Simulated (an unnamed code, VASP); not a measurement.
ZrO2: VASP beside the unnamed code

INCAR

```
SYSTEM = ZrO2
ALGO = Normal
EDIFF = 1E-6
ENCUT = 600
GGA = PE
GGA_COMPAT = .False.
ISIF = 2
ISMEAR = 0
LASPH = .True.
LCHARG = .False.
LREAL = .False.
LWAVE = .False.
NBANDS = 33
NELM = 120
PREC = Accurate
SIGMA = 0.05
```

The input KPOINTS:

```
k-points
0
Gamma
  6 6 6
  0 0 0
```

POSCAR

```
ZrO2
1.0
    3.5961000000      0.0000000000      0.0000000000
    0.0000000000      3.5961000000      0.0000000000
    0.0000000000      0.0000000000      5.1770000000
Zr O
2 4
Direct
    0.0011003422      0.0038551688     -0.0008156333
    0.5076622770      0.5020617005      0.4951107771
   -0.0047606677      0.4820078073      0.2021024443
   -0.0008711319      0.4986792986      0.7031898156
    0.5003849781      0.0006757753      0.3031753077
    0.4964842023      0.0127202496      0.7972372887
```

Input for the unnamed code:

```yaml
crystal:
  lattice:
    - [3.5961, 0.0, 0.0]
    - [0.0, 3.5961, 0.0]
    - [0.0, 0.0, 5.177]
  atoms:
    - { symbol: Zr, position: [0.0011003422, 0.0038551688, -0.0008156333] }
    - { symbol: Zr, position: [0.507662277, 0.5020617005, 0.4951107771] }
    - { symbol: O, position: [-0.0047606677, 0.4820078073, 0.2021024443] }
    - { symbol: O, position: [-0.0008711319, 0.4986792986, 0.7031898156] }
    - { symbol: O, position: [0.5003849781, 0.0006757753, 0.3031753077] }
    - { symbol: O, position: [0.4964842023, 0.0127202496, 0.7972372887] }
basis:
  ecutwfc: 420
kpoints:
  mp_grid: { grid: [6, 6, 6] }
hamiltonian:
  xc: pbe
scf:
  occupations: { method: gaussian, width: 0.05 }
output:
  forces: true
  stress: true
  eigenvalues: true
```

Change from the starting cell: all atoms moved at random (sigma 0.03 Å a component).

Alike in both runs: task single point; functional PBE; k mesh 6 × 6 × 6; occupations gaussian, width 0.05 eV; no spin polarisation.

|  | VASP | unnamed code |
| --- | --- | --- |
| version | VASP 6.6.1 | unnamed code |
| potentials or method | VASP PAW PBE potentials, release 64 (Zr_sv, O) | scalar-relativistic, plane waves, PAW |
| plane-wave cutoff (eV) | 600 | 420 |
| valence electrons in the cell | 48 | 48 |

```tsv
	VASP	unnamed code	unnamed code less VASP
gap on the k mesh at the Fermi level (eV)	3.98	3.98	+0.006
least direct gap on the mesh (eV)	4.07	4.08	+0.006
pressure (GPa)	6.4	6.3	-0.14
traceless stress, the component that is largest in VASP (GPa)	-2.00	-2.00	+0.003
rms of the force components (eV/Å)	0.440	0.433	-0.0064
```

Atom by atom the forces differ by 0.012 eV/Å (rms over components). With one functional, cell and mesh, what is left measures potentials, basis and numerics.

Time and hardware:

- unnamed code: 9 s of wall time on 2 threads of an Intel Xeon Platinum 8259CL (Skylake/Cascade Lake), started by `dft run input.yaml --threads 2 --pin off --max-ram 5120MiB --backend cpu --events-out ev --progress --plain --runs-dir out`.

Each run was timed once on a host shared with other jobs, which can slow it. A time includes anything else that the run computed. The unnamed code was a development build. These times show the scale of the cost.
